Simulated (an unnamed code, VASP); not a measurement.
## Two plane-wave programs on CF4

```
C F
1.0
     8.35104    0.00000    0.00000
     0.00000    8.35104    0.00000
     0.00000    0.00000    8.35104
C F
8 32
Direct
  0.69916 0.47013 0.31723
  0.06642 0.03807 0.89471
  0.27121 0.57679 0.68787
  0.52433 0.01163 0.53366
  0.99439 0.91597 0.38843
  0.57591 0.97480 0.07012
  0.23762 0.44813 0.15903
  0.80816 0.57546 0.81449
  0.63147 0.41556 0.18499
  0.85589 0.44860 0.30976
  0.66777 0.62490 0.33173
  0.64172 0.39165 0.44263
  0.12605 0.18469 0.89176
  0.12162 0.95653 0.77107
  0.11005 0.96542 0.02852
  0.90832 0.04652 0.88736
  0.33593 0.66301 0.80472
  0.17301 0.46907 0.75043
  0.18997 0.67182 0.59046
  0.38516 0.50257 0.60569
  0.62959 0.09698 0.61701
  0.43489 0.92490 0.63139
  0.43181 0.10977 0.44984
  0.60158 0.91359 0.43586
  0.91692 0.86899 0.51844
  0.89985 0.00848 0.30077
  0.12300 0.99836 0.43019
  0.03730 0.78862 0.30407
  0.67541 0.85310 0.08896
  0.44079 0.94543 0.14758
  0.64225 0.10709 0.12624
  0.54414 0.99376 0.91621
  0.32193 0.53901 0.25806
  0.15767 0.33880 0.24223
  0.13604 0.53977 0.07937
  0.33553 0.37512 0.05734
  0.84590 0.47767 0.93320
  0.65052 0.59610 0.81023
  0.87910 0.71587 0.83785
  0.85643 0.51352 0.67639
```

Alike in both runs: functional r2SCAN; dispersion D3(BJ); k mesh 1 × 1 × 1; occupations fermi-dirac, width 0.02 eV; no spin polarisation.

The unnamed code relaxed the structure, and its values are those at the end. VASP's run is a single point on that final structure, the one shown.

|  | VASP | unnamed code |
| --- | --- | --- |
| version | VASP 6.6.1 | unnamed code |
| potentials or method | VASP PAW PBE potentials, release 64 (C_h, F_h) | scalar-relativistic, plane waves, PAW |
| plane-wave cutoff (eV) | 1110 | 500 |
| valence electrons in the cell | 256 | 256 |

```csv
,VASP,unnamed code,unnamed code less VASP
rms of the force components (eV/Å),0.062,0.075,+0.0130
```

VASP's potentials were made for PBE, not for r2SCAN. The unnamed code's warnings: dispersion damping borrowed.

Run times:

|  | unnamed code | VASP |
| --- | --- | --- |
| wall time | 13 s | not given |
| run on | 4 threads | 1 core |
| processor | AMD EPYC 9R45 (Zen 5) | Intel Xeon Platinum 8259CL (Skylake/Cascade Lake) |
| launch command | `dft run input.yaml --threads 4 --pin off --max-ram 10240MiB --backend cpu --events-out ev --progress --plain --runs-dir out` | `mpirun -np 1 vasp_gam > vasp.out` |

Each run was timed once on a host shared with other jobs, which can slow it. The unnamed code's time covers its whole relaxation, of 4 steps. The unnamed code was a development build. These times show the scale of the cost.
